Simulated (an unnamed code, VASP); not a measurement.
# Sn2HO2 in VASP and in the unnamed code

INCAR

```
SYSTEM = Sn2HO2
PREC = Accurate
ENCUT = 520
EDIFF = 1E-6
ISMEAR = 0
SIGMA = 0.05
LREAL = .False.
LASPH = .True.
NELM = 150
ALGO = Normal
ISIF = 2
LWAVE = .False.
LCHARG = .True.
ISPIN = 2
MAGMOM = 0 0 0 0 1
LORBIT = 11
LDIPOL = .True.
IDIPOL = 3
DIPOL = 0.5 0.5 0.307
GGA = PE
IVDW = 12
LELF = .True.
LVHAR = .True.
LVACPOTAV = .True.
NBANDS = 32
```

File KPOINTS:

```
regular mesh
0
Gamma
  7 7 1
  0 0 0
```

File POSCAR:

```
Sn2HO2
1.0
    3.8201629938      0.0000000000      0.0000000000
    0.0000000000      3.8201629938      0.0000000000
    0.0000000000      0.0000000000     19.4630415395
Sn O H
2 2 1
Direct
    0.7500000000      0.2500000000      0.2055177240
    0.2500000000      0.7500000000      0.3269294538
    0.2500000000      0.2500000000      0.2662235889
    0.7500000000      0.7500000000      0.2662235889
    0.6250000000      1.2500000000      0.4707918606
```

Input for the unnamed code:

```yaml
crystal:
  lattice:
    - [3.8201629938, 0.0, 0.0]
    - [0.0, 3.8201629938, 0.0]
    - [0.0, 0.0, 19.4630415395]
  atoms:
    - { symbol: Sn, position: [0.75, 0.25, 0.205517724] }
    - { symbol: O, position: [0.25, 0.25, 0.2662235889] }
    - { symbol: O, position: [0.75, 0.75, 0.2662235889] }
    - { symbol: Sn, position: [0.25, 0.75, 0.3269294538] }
    - { symbol: H, position: [0.625, 1.25, 0.4707918606], spin: 1.0 }
basis:
  ecutwfc: 420
kpoints:
  mp_grid: { grid: [7, 7, 1] }
hamiltonian:
  xc: pbe
  pseudopotentials: { kind: paw, paw: { folder: soft_1 } }
  dispersion: d3bj
scf:
  occupations: { method: gaussian, width: 0.05 }
output:
  forces: true
  eigenvalues: true
  populations: true
magnetization:
  spin_polarized: true
efield:
  axis: 3
  dipole_correction: true
  ramp_width: 0.04
```

Alike in both runs: task single point; functional PBE; dispersion D3(BJ); k mesh 7 × 7 × 1; occupations gaussian, width 0.05 eV; collinear spin.

|  | VASP | unnamed code |
| --- | --- | --- |
| version | VASP 6.6.1 | unnamed code |
| potentials or method | VASP PAW PBE potentials, release 64 (Sn_d, O, H) | scalar-relativistic, plane waves, PAW |
| plane-wave cutoff (eV) | 520 | 420 |
| valence electrons in the cell | 41 | 41 |

The unnamed code gave:

```
gap on the k mesh at the Fermi level (eV)                     : 2.08
least direct gap on the mesh (eV)                             : 2.09
rms of the force components (eV/Å)                            : 0.025
net moment per atom (μB)                                      : 0.20
size of the moment on the site where the two differ most (μB) : 0.92
```

Problem. What did VASP give for the same quantities?

Solution. gap on the k mesh at the Fermi level (eV): 2.05; least direct gap on the mesh (eV): 2.06; rms of the force components (eV/Å): 0.050; net moment per atom (μB): 0.20; size of the moment on the site where the two differ most (μB): 0.37.

Site moments also hang on the region over which each program counts them.

How long it took:

|  | VASP | unnamed code |
| --- | --- | --- |
| wall time | not given | 38 s |
| run on | 1 core | 1 thread |
| processor | virtual AMD Turin | Arm Neoverse V1 |
| launch command | `mpirun -np 1 vasp_std > vasp.out` | `dft run input.yaml --threads 1 --pin off --max-ram 3072MiB --backend cpu --events-out ev --progress --plain --runs-dir out` |

Each time is that of a single run on a host shared with other jobs, which can slow it. A time includes anything else that the run computed. The unnamed code was a development build. These times show the scale of the cost.
